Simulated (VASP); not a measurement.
Runs of VASP 6.6.1 on SnS2. The structure is that of space group P-3m1 (No. 164), or close to it. The cells are those of the table. 

| cell | gap on the mesh (eV) | largest force (eV/Å) |
| --- | --- | --- |
| a = 3.665, b = 3.665, c = 31.916 Å, angles 90.0, 90.0, 120.0°, 3 atoms | 1.50 | (a) |
| a = 3.445, b = 3.445, c = 31.916 Å, angles 90.0, 90.0, 120.0°, 3 atoms | 1.37 | 0.05 |
| a = 3.591, b = 3.591, c = 31.916 Å, angles 90.0, 90.0, 120.0°, 3 atoms | 1.93 | 1.27 |
| a = 3.518, b = 3.518, c = 31.916 Å, angles 90.0, 90.0, 120.0°, 3 atoms | (c) | (b) |

Alike in all rows: task single point; level PBE+D3(BJ); potentials or basis VASP PAW PBE potentials, release 64 (S, Sn_d); no spin polarisation; k mesh 9 × 9 × 1; cutoff (eV) 400; smearing gaussian 0.02 eV.

Task: Fill in the values left out.

Result: (a) 0.41; (b) 1.17; (c) 1.82.

Caveats: spin-orbit coupling is left out, which moves the levels of the heavy elements.

A k mesh can miss the band edges, and the runs leave out spin-orbit coupling on Sn.

Timing: 4 timed runs behind this (PBE+D3(BJ) single point; inputs of 3 atoms) took 37 s to 1.9 min of wall time each, on one MPI rank of AMD EPYC 9R45 (Zen 5) or Intel Xeon 6975P-C (Granite Rapids). Launch command: `mpirun -np 1 vasp_std > vasp.out`. The hosts were shared with other jobs, which can slow a run.
